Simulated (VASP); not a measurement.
# CdTe (R3m) in VASP: notebook, part 2 of 2

VASP 6.6.1. The steps go on from the part before.

**3. Relaxation of the atoms, PBE**

File INCAR:

```
SYSTEM = CdTe
PREC     = Accurate       ! precision mode
ENCUT    = 520            ! plane-wave cutoff, eV
EDIFF    = 1E-6           ! SCF threshold, eV
ISMEAR   = 0              ! smearing method
SIGMA    = 0.01           ! smearing width, eV
LREAL    = .False.        ! projectors in reciprocal space
LASPH    = .True.         ! aspherical terms in the spheres
NELM     = 80             ! most SCF steps
ALGO     = Normal         ! electronic algorithm
ISIF     = 2              ! what is computed and relaxed
LWAVE    = .False.        ! write WAVECAR
LCHARG   = .False.        ! write CHGCAR
GGA      = PE             ! functional
IBRION   = 2              ! ionic algorithm
NSW      = 80             ! ionic steps
EDIFFG   = -5E-4          ! ionic threshold
```

File KPOINTS:

```
regular mesh
0
Gamma
  8 8 8
  0 0 0
```

File POSCAR:

```
CdTe
1.0
    0.0162025000      3.2486012500      3.2486012500
    3.2486012500      0.0162025000      3.2486012500
    3.2486012500      3.2486012500      0.0162025000
Cd Te
1 1
Direct
    0.0000000000      0.0000000000      0.0000000000
    0.2500000000      0.2500000000      0.2500000000
```

Potentials or basis: VASP PAW PBE potentials, release 64 (Cd, Te).

Started as:

```sh
> cat potpaw_PBE.64/Cd/POTCAR potpaw_PBE.64/Te/POTCAR > POTCAR
> mpirun -np 1 vasp_std > vasp.out
```

OUTCAR:

```text
SYSTEM = CdTe
   PREC = Accurate
   ENCUT = 520
   EDIFF = 1E-6
   ISMEAR = 0
   LREAL = .False.
   LASPH = .True.
   NELM = 80
   ISIF = 2
   GGA = PE
   IBRION = 2
   NSW = 80
   EDIFFG = -5E-4

 ion  position               nearest neighbor table
   1  0.000  0.000  0.000-   2 2.80   2 2.80   2 2.80   2 2.82
   2  0.250  0.250  0.250-   1 2.80   1 2.80   1 2.80   1 2.82

  LATTYP: Found a trigonal (rhomboedric) cell.
 ALAT       =     4.5942445172
 COS(alpha) =     0.5049812503

  Lattice vectors:

 A1 = (   0.0162025000,   3.2486012500,   3.2486012500)
 A2 = (   3.2486012500,   0.0162025000,   3.2486012500)
 A3 = (   3.2486012500,   3.2486012500,   0.0162025000)

Analysis of symmetry for initial positions (statically):
=====================================================================
 Subroutine PRICEL returns:
 Original cell was already a primitive cell.

 Routine SETGRP: Setting up the symmetry group for a
 trigonal (rhombohedral) supercell.

 Subroutine GETGRP returns: Found  6 space group operations
 (whereof  6 operations were pure point group operations)
 out of a pool of 12 trial point group operations.

The static configuration has the point symmetry C_3v.

Analysis of symmetry for dynamics (positions and initial velocities):
=====================================================================
 Subroutine PRICEL returns:
 Original cell was already a primitive cell.

 Routine SETGRP: Setting up the symmetry group for a
 trigonal (rhombohedral) supercell.

 Subroutine GETGRP returns: Found  6 space group operations
 (whereof  6 operations were pure point group operations)
 out of a pool of 12 trial point group operations.

The dynamic configuration has the point symmetry C_3v.

 Subroutine INISYM returns: Found  6 space group operations
 (whereof  6 operations are pure point group operations),
 and found     1 'primitive' translations

----------------------------------------------------------------------------------------

                                     Primitive cell

  volume of cell :      68.0547

  direct lattice vectors                    reciprocal lattice vectors
     0.016202500  3.248601250  3.248601250    -0.155068672  0.154299100  0.154299100
     3.248601250  0.016202500  3.248601250     0.154299100 -0.155068672  0.154299100
     3.248601250  3.248601250  0.016202500     0.154299100  0.154299100 -0.155068672

  length of vectors
     4.594244517  4.594244517  4.594244517     0.267698931  0.267698931  0.267698931

  position of ions in fractional coordinates (direct lattice)
     0.000000000  0.000000000  0.000000000
     0.250000000  0.250000000  0.250000000

  ion indices of the primitive-cell ions
   primitive index   ion index
                 1           1
                 2           2

----------------------------------------------------------------------------------------

 KPOINTS: regular mesh

[... 63 lines left out ...]
   LSORBIT =      F    spin-orbit coupling
   LASPH  =      T    aspherical Exc in radial PAW
   ENCUT  =  520.0 eV  38.22 Ry    6.18 a.u.   8.54  8.54  8.54*2*pi/ulx,y,z
   NELM   =     80;   NELMIN=  2; NELMDL= -5     # of ELM steps
   EDIFF  = 0.1E-05   stopping-criterion for ELM
   LREAL  =      F    real-space projection
   EDIFFG = -.5E-03   stopping-criterion for IOM
   NSW    =     80    number of steps for IOM
   IBRION =      2    ionic relax: 0-MD 1-quasi-New 2-CG
   NFREE  =      1    steps in history (QN), initial steepest desc. (CG)
   ISIF   =      2    stress and relaxation
   ISYM   =      2    0-nonsym 1-usesym 2-fastsym
   POTIM  = 0.5000    time-step for ionic-motion
   TEBEG  =    0.0;   TEEND  =   0.0 temperature during run
   PSTRESS=    0.0 pullay stress
   NELECT =      18.0000    total number of electrons
   NUPDOWN=      -1.0000    fix difference up-down
   EMIN   =  10.00;   EMAX   =-10.00  energy-range for DOS
   EFERMI =   0.00;   METHOD = LEGACY
   ISMEAR =     0;   SIGMA  =   0.01  broadening in eV -4-tet -1-fermi 0-gaus
   EFERMI_NEDOS =   21; number of points for ismear=-14 and -15
   IALGO  =     38    algorithm
   IMIX   =      4    mixing-type and parameters
     AMIX     =   0.40;   BMIX     =  1.00
     AMIX_MAG =   1.60;   BMIX_MAG =  1.00
  volume/ion in A,a.u.               =      34.03       229.63
  Fermi-wavevector in a.u.,A,eV,Ry     =   1.050864  1.985844 15.025108  1.104314
  Thomas-Fermi vector in A             =   2.185884
   LORBIT       =      0    0 simple, 1 ext, 2 COOP (PROOUT), +10 PAW based schemes
   GGA     = PE    functional components
   LHFCALC =     F    Hartree Fock is set to
   AEXX    =    0.0000 exact exchange contribution
   IVDW    =     0    specifies the selected vdW correction
   LEPSILON=     F    determine dielectric tensor
   LRPA    =     F    only Hartree local field effects (RPA)
 conjugate gradient relaxation of ions
 non-spin polarized calculation
 Gauss-broadening in eV      SIGMA  =   0.01
  energy-cutoff  :      520.00
  volume of cell :       68.05
 maximum number of plane-waves:      1851
 NGX is ok and might be reduce to    36
   NGX = 17   NGY = 17   NGZ = 17

--------------------------------------- Ionic step        1  -------------------------------------------

 number of electron      17.9999996 magnetization

 Free energy of the ion-electron system (eV)
  ---------------------------------------------------
  ext. energy  EPLUGINS =         0.00000000
  ---------------------------------------------------
  free energy    TOTEN  =        -4.77472235 eV

  energy without entropy =       -4.77472235  energy(sigma->0) =       -4.77472235

------------------------ aborting loop because EDIFF is reached ----------------------------------------

  FORCE on cell =-STRESS in cart. coord.  units (eV):
  Direction    XX          YY          ZZ          XY          YZ          ZX
  --------------------------------------------------------------------------------------
  -------------------------------------------------------------------------------------
  Total        1.1513505      1.1513505      1.1513505     -0.0848069     -0.0848069     -0.0848069
  in kB       27.1056719     27.1056719     27.1056719     -1.9965666     -1.9965666     -1.9965666
  external PRESSURE =      27.1056719 kB  Pullay stress =       0.0000000 kB
[... 89 lines left out ...]
  FREE ENERGIE OF THE ION-ELECTRON SYSTEM (eV)
  ---------------------------------------------------
  free  energy   TOTEN  =        -4.7750731721 eV

  energy  without entropy=       -4.7750731721  energy(sigma->0) =       -4.77507317

[... ionic steps 4 to 8 ...]

--------------------------------------- Ionic step        9  -------------------------------------------

 number of electron      17.9999997 magnetization

------------------------ aborting loop because EDIFF is reached ----------------------------------------
[... 67 lines left out ...]
--------------------------------------- Ionic step       11  -------------------------------------------

 number of electron      17.9999997 magnetization

 Free energy of the ion-electron system (eV)
  ---------------------------------------------------
  ext. energy  EPLUGINS =         0.00000000
  ---------------------------------------------------
  free energy    TOTEN  =        -4.77507308 eV

  energy without entropy =       -4.77507308  energy(sigma->0) =       -4.77507308

 E-fermi :   2.4501     XC(G=0):  -8.5845

 val. band max:        2.3605361313   @ k =   0.0000   0.0000   0.0000
 cond. band min:       3.1180795127   @ k =   0.0000   0.0000   0.0000
 fundamental gap:      0.7575433814
 Fermi energy:         2.4500511807

 k-point     1 :       0.0000    0.0000    0.0000
  band No.  band energies     occupation
      1      -8.8260      2.00000
      2      -5.9408      2.00000
      3      -5.9385      2.00000
      4      -5.9385      2.00000
      5      -5.6788      2.00000
      6      -5.6788      2.00000
      7       2.3195      2.00000
      8       2.3605      2.00000
      9       2.3605      2.00000
     10       3.1181      0.00000
     11       6.9067      0.00000
     12       6.9717      0.00000
     13       6.9717      0.00000
[... 354 lines left out ...]
  band No.  band energies     occupation
      1      -8.5419      2.00000
      2      -5.8895      2.00000
      3      -5.8792      2.00000
      4      -5.6888      2.00000
      5      -5.6860      2.00000
      6      -5.6076      2.00000
      7      -0.8525      2.00000
      8       1.0448      2.00000
      9       1.8825      2.00000
     10       4.9294      0.00000
     11       7.4062      0.00000
     12       7.6204      0.00000
     13       7.9984      0.00000

 [... further k-points ...]
[... 5 lines left out ...]
  --------------------------------------------------------------------------------------
  -------------------------------------------------------------------------------------
  Total        1.1484180      1.1484180      1.1484180     -0.0391073     -0.0391073     -0.0391073
  in kB       27.0366334     27.0366334     27.0366334     -0.9206835     -0.9206835     -0.9206835
  external PRESSURE =      27.0366334 kB  Pullay stress =       0.0000000 kB
[... 17 lines left out ...]
  FREE ENERGIE OF THE ION-ELECTRON SYSTEM (eV)
  ---------------------------------------------------
  free  energy   TOTEN  =        -4.7750730756 eV

  energy  without entropy=       -4.7750730756  energy(sigma->0) =       -4.77507308

 reached required accuracy - stopping structural energy minimisation
```

It took 2.5 min on 1 thread of Intel Xeon 8259CL, shared host; peak memory 0.25 GiB.

Results:

| Item | Value |
| --- | --- |
| Free energy | -4.7751 eV |
| Energy gained by relaxing | 0.2 meV/atom |
| Ionic steps | 11 |
| Pressure after relaxing | 2.7 GPa |
| Band gap on the k mesh | 0.76 eV |

Step by step:
| step | energy change (eV) | largest force (eV/Å) | pressure (GPa) |
| --- | --- | --- | --- |
| 1 | 0.0000 | 0.0569 | 2.71 |
| 2 | -0.0002 | 0.0315 | 2.70 |
| 3 | -0.0004 | 0.0005 | 2.70 |
| 4 | -0.0004 | 0.0013 | 2.70 |
| 5 | -0.0004 | 0.0009 | 2.70 |
| 6 | -0.0004 | 0.0007 | 2.70 |
| 7 | -0.0004 | 0.0009 | 2.70 |
| 8 | -0.0004 | 0.0009 | 2.70 |
| 9 | -0.0004 | 0.0008 | 2.70 |
| 10 | -0.0004 | 0.0007 | 2.70 |
| 11 | -0.0004 | 0.0005 | 2.70 |

Final structure:
```xyz
2
Lattice="0.0162 3.2486 3.2486 3.2486 0.0162 3.2486 3.2486 3.2486 0.0162" Properties=species:S:1:pos:R:3 pbc="T T T"
Cd    0.0035    0.0035    0.0035
Te    1.6249    1.6249    1.6249
```

Levels at points of the mesh, in eV from the valence-band top:
| k point | band 6 | band 7 | band 8 | band 9 | band 10 | band 11 | band 12 | band 13 |
| --- | --- | --- | --- | --- | --- | --- | --- | --- |
| (0.00, 0.00, 0.00) | -8.04 | -0.04 | 0.00 | 0.00 | 0.76 | 4.55 | 4.61 | 4.61 |
| (0.50, 0.00, 0.00) | -7.68 | -4.43 | -0.81 | -0.78 | 1.79 | 5.16 | 5.17 | 7.07 |
| (0.50, 0.50, 0.00) | -7.55 | -4.32 | -1.90 | -1.86 | 2.58 | 2.67 | 8.82 | 9.11 |
| (0.50, 0.50, 0.50) | -7.70 | -4.46 | -0.77 | -0.77 | 1.86 | 5.21 | 5.21 | 7.08 |

Caveat: spin-orbit coupling is left out, which moves the levels of the heavy elements.
